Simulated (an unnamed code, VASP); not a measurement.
C in VASP and in the unnamed code

The input INCAR:

```
PREC     = Accurate       # precision mode
ENCUT    = 520            # plane-wave cutoff, eV
EDIFF    = 1E-6           # SCF threshold, eV
ISMEAR   = -1             # smearing method
SIGMA    = 0.1            # smearing width, eV
LREAL    = F              # projectors in reciprocal space
LASPH    = T              # aspherical terms in the spheres
NELM     = 60             # most SCF steps
ALGO     = Normal         # electronic algorithm
ISIF     = 2              # what is computed and relaxed
LWAVE    = F              # write WAVECAR
LCHARG   = F              # write CHGCAR
GGA      = PE             # functional
NBANDS   = 16             # bands
```

The input KPOINTS:

```
Automatic mesh
0
Gamma
  18 18 6
```

POSCAR

```
C
1.0
    1.2280479700     -2.1270618200      0.0000000000
    1.2280479700      2.1270618200      0.0000000000
    0.0000000000      0.0000000000      7.1732677600
C
4
Direct
    0.0833794600      0.9166205400      0.7531376000
    0.5833794600      0.4166205400      0.2468624000
    0.9166205400      0.0833794600      0.2468624000
    0.4166205400      0.5833794600      0.7531376000
```

Input for the unnamed code:

```yaml
crystal:
  lattice:
    - [1.22804797, -2.12706182, 0.0]
    - [1.22804797, 2.12706182, 0.0]
    - [0.0, 0.0, 7.17326776]
  atoms:
    - { symbol: C, position: [0.08337946, 0.91662054, 0.7531376] }
    - { symbol: C, position: [0.58337946, 0.41662054, 0.2468624] }
    - { symbol: C, position: [0.91662054, 0.08337946, 0.2468624] }
    - { symbol: C, position: [0.41662054, 0.58337946, 0.7531376] }
basis:
  ecutwfc: 420
kpoints:
  mp_grid: { grid: [18, 18, 6] }
hamiltonian:
  xc: pbe
scf:
  occupations: { method: fermi_dirac, width: 0.1 }
output:
  forces: true
  stress: true
  eigenvalues: true
  write_density: true
  write_potential: true
  elf: true
  volumetric_format: npy
```

Alike in both runs: task single point; functional PBE; k mesh 18 × 18 × 6; occupations fermi-dirac, width 0.1 eV; no spin polarisation.

|  | VASP | unnamed code |
| --- | --- | --- |
| version | VASP 6.6.1 | unnamed code |
| potentials or method | VASP PAW PBE potentials, release 64 (C) | scalar-relativistic, plane waves, PAW |
| plane-wave cutoff (eV) | 520 | 420 |
| valence electrons in the cell | 16 | 16 |

|  | VASP | unnamed code | unnamed code less VASP |
| --- | --- | --- | --- |
| gap on the k mesh at the Fermi level (eV) | 0.02 | 0.02 | 0.000 |
| least direct gap on the mesh (eV) | 0.02 | 0.02 | 0.000 |
| pressure (GPa) | 4.2 | 3.8 | -0.41 |
| traceless stress, the component that is largest in VASP (GPa) | -2.57 | -2.05 | +0.519 |
| rms of the force components (eV/Å) | 0.014 | 0.014 | 0.0000 |

Atom by atom the forces differ by 0.000 eV/Å (rms over components).

How long it took:

- unnamed code: 13 s of wall time on 1 thread of an Arm Neoverse V1, started by `dft run input.yaml --threads 1 --pin off --max-ram 2560MiB --backend cpu --events-out ev --progress --plain --runs-dir out`.

Each run was timed once on a shared host, so it is rough. A time includes anything else that the run computed. The unnamed code was a development build. These times show the scale of the cost.
